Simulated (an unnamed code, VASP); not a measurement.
# Two plane-wave programs on Al16Cu

```
Al Cu
1.0
     5.63146    0.00000    0.00000
     0.00000    7.96409    0.00000
     0.00000    0.00000   21.32889
Al Cu
16 1
Direct
  0.25000 0.25000 0.18754
  0.25000 0.75000 0.18754
  0.75000 0.25000 0.18754
  0.75000 0.75000 0.18754
  0.00000 0.00000 0.25355
  0.00000 0.50000 0.25355
  0.50000 0.00000 0.25355
  0.50000 0.50000 0.25355
  0.25000 0.25000 0.32256
  0.25000 0.75000 0.32256
  0.75000 0.25000 0.32256
  0.75000 0.75000 0.32256
  0.00000 0.00000 0.38581
  0.00000 0.50000 0.38581
  0.50000 0.00000 0.38581
  0.50000 0.50000 0.38581
  0.25000 0.25000 0.50302
```

Alike in both runs: task single point; functional PBE; dispersion D3(BJ); k mesh 5 × 4 × 1; occupations gaussian, width 0.1 eV; no spin polarisation.

|  | VASP | unnamed code |
| --- | --- | --- |
| version | VASP 6.6.1 | unnamed code |
| potentials or method | VASP PAW PBE potentials, release 64 (Al, Cu) | scalar-relativistic, plane waves, PAW |
| plane-wave cutoff (eV) | 520 | 420 |
| valence electrons in the cell | 59 | 67 |

The unnamed code gave:

```
gap on the k mesh at the Fermi level (eV) : none
rms of the force components (eV/Å)        : 0.218
```

Problem. What did VASP give for the same quantities?

Solution. gap on the k mesh at the Fermi level (eV): none; rms of the force components (eV/Å): 0.216.

Atom by atom the forces differ by 0.002 eV/Å (rms over components). A gap of «none» marks a metal or a gap that the smearing closes. VASP's potentials hold 59 valence electrons a cell and the unnamed code's 67, so a difference there can come from the potentials and not from the codes.

Time and hardware:

- unnamed code: 50 s of wall time on 1 thread of an Arm Neoverse V2, started by `dft run input.yaml --threads 1 --pin off --max-ram 3072MiB --backend cpu --events-out ev --progress --plain --runs-dir out`.

Each run was timed once on a shared host, so it is rough. A run may also have computed things that aren't shown. The unnamed code was a development build. These times show the scale of the cost.
